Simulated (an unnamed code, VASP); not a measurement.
Two plane-wave programs on SnTe

```xyz
2
Lattice="0.0000 3.6820 3.6820 3.6820 0.0000 3.6820 3.6820 3.6820 0.0000" Properties=species:S:1:pos:R:3 pbc="T T T"
Te    1.8410    1.8410    1.8410
Sn    0.0000    0.0000    0.0000
```

Alike in both runs: task single point; functional HSE06; k mesh 4 × 4 × 4; occupations fermi-dirac, width 0.05 eV; no spin polarisation.

|  | VASP | unnamed code |
| --- | --- | --- |
| version | VASP 6.6.1 | unnamed code |
| potentials or method | VASP PAW PBE potentials, release 64 (Te, Sn_d) | unnamed-code PAW |
| plane-wave cutoff (eV) | 520 | 420 |
| valence electrons in the cell | 20 | 30 |

```tsv
	VASP	unnamed code	unnamed code less VASP
gap on the k mesh at the Fermi level (eV)	0.55	0.56	+0.013
least direct gap on the mesh (eV)	1.22	1.23	+0.014
pressure (GPa)	-2.0	-1.8	+0.11
```

VASP's potentials hold 20 valence electrons a cell and the unnamed code's 30, so a difference there can come from the potentials and not from the codes.

Spin-orbit coupling is off throughout.

How long it took:

|  | VASP | unnamed code |
| --- | --- | --- |
| wall time | not given | 13 s |
| run on | 1 core | 2 threads |
| processor | AMD EPYC 9R45 (Zen 5) | AMD EPYC 7R13 (Zen 3) |
| GPUs | none | 1 NVIDIA H100 GPU |
| launch command | `mpirun -np 1 vasp_std > vasp.out` | not recorded |

Each run was timed once on a shared host, so it is rough. A time includes anything else that the run computed. The unnamed code was a development build.
